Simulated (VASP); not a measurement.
Wanted: the native input for a VASP 6.6.1 run.

- Task: single point
- Functional: r2SCAN
- Potentials or basis: VASP PAW PBE potentials, release 64 (Ge_d)
- Cutoff: 520 eV
- k mesh: 20 × 20 × 18
- Occupations: gaussian, width 0.15 eV
- Spin: no spin polarisation
- Dipole correction: no
- Further INCAR settings: ALGO = Normal; EDIFF = 1e-06; NBANDS = 13

The system is Ge.

```xyz
1
Lattice="1.4670 -2.7305 0.0000 1.4670 2.7305 0.0000 0.0000 0.0000 2.6308" Properties=species:S:1:pos:R:3 pbc="T T T"
Ge    1.4670    0.0000    0.0000
```

This cell differs from its parent crystal: strain +0.050 along x and y, -0.025 along z.

These files were run (other wordings do the same):

POSCAR

```
Ge
1.0
    1.4670064500     -2.7305418000      0.0000000000
    1.4670064500      2.7305418000      0.0000000000
    0.0000000000      0.0000000000      2.6307752250
Ge
1
Direct
    0.5000000000      0.5000000000      0.0000000000
```

INCAR.step1

```
SYSTEM = Ge
PREC = Accurate
ENCUT = 520
ISMEAR = 0
SIGMA = 0.15
LREAL = .False.
LASPH = .True.
NELM = 60
NBANDS = 13
GGA = PE
ALGO = Normal
EDIFF = 1E-4
LWAVE = .True.
LCHARG = .False.
```

INCAR.step2

```
SYSTEM = Ge
PREC = Accurate
ENCUT = 520
EDIFF = 1E-6
ISMEAR = 0
SIGMA = 0.15
LREAL = .False.
LASPH = .True.
NELM = 60
ALGO = Normal
ISIF = 2
LWAVE = .False.
LCHARG = .True.
METAGGA = R2SCAN
LMIXTAU = .True.
LELF = .True.
LVHAR = .True.
NBANDS = 13
ISTART = 1
```

KPOINTS

```
regular mesh
0
Gamma
  20 20 18
  0 0 0
```

Potentials or basis: VASP PAW PBE potentials, release 64 (Ge_d).

The run is started by

```sh
$ cat potpaw_PBE.64/Ge_d/POTCAR > POTCAR
$ cp INCAR.step1 INCAR
$ mpirun -np 1 vasp_std > vasp.out
$ cp INCAR.step2 INCAR
$ mpirun -np 1 vasp_std > vasp.out
```

It gave:

- Pressure: -6.3 GPa
- Band gap on the k mesh: zero (bands 7 and 8 overlap by 8.88 eV)

Caveat: the cell differs from its parent crystal (strain +0.050 along x and y, -0.025 along z); the stress differs along the axes, from -10 to -0 GPa; the PAW data sets were made with another functional, which shifts forces and pressure a little.

Run time: 12 min on 1 thread of Intel Xeon 8259CL (shared host), peak memory 0.38 GiB.
